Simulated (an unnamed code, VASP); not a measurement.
**One calculation of Te2Mo, two programs**

INCAR

```
SYSTEM = Te2Mo
PREC = Accurate ; ENCUT = 520
EDIFF = 1E-6 ; ISMEAR = -1
SIGMA = 0.05 ; LREAL = .False.
LASPH = .True. ; NELM = 100
ALGO = Normal ; ISIF = 2
LWAVE = .False. ; LCHARG = .False.
GGA = CA ; NBANDS = 35
```

KPOINTS

```
regular mesh
0
Gamma
  4 8 1
  0 0 0
```

POSCAR

```
Te2Mo
1.0
    6.4453239976      0.0000000000      0.0000000000
    0.0000000000      3.5262030893      0.0000000000
   -0.0868695265      0.0000000000     36.6519436197
Te Mo
4 2
Direct
    0.4292511000      0.7500000000      0.5407035800
    0.5707489000      0.2500000000      0.4592964200
    0.9208478700      0.2500000000      0.5565273200
    0.0791521300      0.7500000000      0.4434726800
    0.1813475600      0.2500000000      0.4974653700
    0.8186524400      0.7500000000      0.5025346300
```

File input.yaml:

```yaml
crystal:
  lattice:
    - [6.4453239976, 0.0, 0.0]
    - [0.0, 3.5262030893, 0.0]
    - [-0.0868695265, 0.0, 36.6519436197]
  atoms:
    - { symbol: Te, position: [0.4292511, 0.75, 0.54070358] }
    - { symbol: Te, position: [0.5707489, 0.25, 0.45929642] }
    - { symbol: Te, position: [0.92084787, 0.25, 0.55652732] }
    - { symbol: Te, position: [0.07915213, 0.75, 0.44347268] }
    - { symbol: Mo, position: [0.18134756, 0.25, 0.49746537] }
    - { symbol: Mo, position: [0.81865244, 0.75, 0.50253463] }
hamiltonian:
  xc: lda
  pseudopotentials: { kind: paw }
kpoints:
  mp_grid: { grid: [4, 8, 1] }
scf:
  occupations: { method: fermi_dirac, width: 0.05 }
output:
  forces: true
  stress: true
  eigenvalues: true
```

Alike in both runs: task single point; functional LDA; k mesh 4 × 8 × 1; occupations fermi-dirac, width 0.05 eV; no spin polarisation.

```csv
,VASP,unnamed code
version,VASP 6.6.1,unnamed code
potentials or method,"VASP PAW LDA potentials, release 64 (Te, Mo_sv)",unnamed-code PAW
plane-wave cutoff (eV),520,420
valence electrons in the cell,52,92
```

The unnamed code gave:

* gap on the k mesh at the Fermi level (eV): none
* rms of the force components (eV/Å): 0.432

Q: Which values does VASP return?

A: gap on the k mesh at the Fermi level (eV): none; rms of the force components (eV/Å): 0.413.

LDA's correlation is that of Perdew and Zunger in VASP and of Perdew and Wang (1992) in the unnamed code. Atom by atom the forces differ by 0.019 eV/Å (rms over components). A gap of «none» marks a metal or a gap that the smearing closes. VASP's potentials hold 52 valence electrons a cell and the unnamed code's 92, so a difference there can come from the potentials and not from the codes.

Spin-orbit coupling is off throughout.

Cost of the runs:

- unnamed code: 22 s of wall time on 2 threads of an Arm Neoverse V1, started by `dft run input.yaml --threads 2 --pin off --max-ram 5632MiB --backend cpu --events-out ev --progress --plain --runs-dir out`.

Each run was timed once on a shared host, so it is rough. A time includes anything else that the run computed. The unnamed code was a development build.
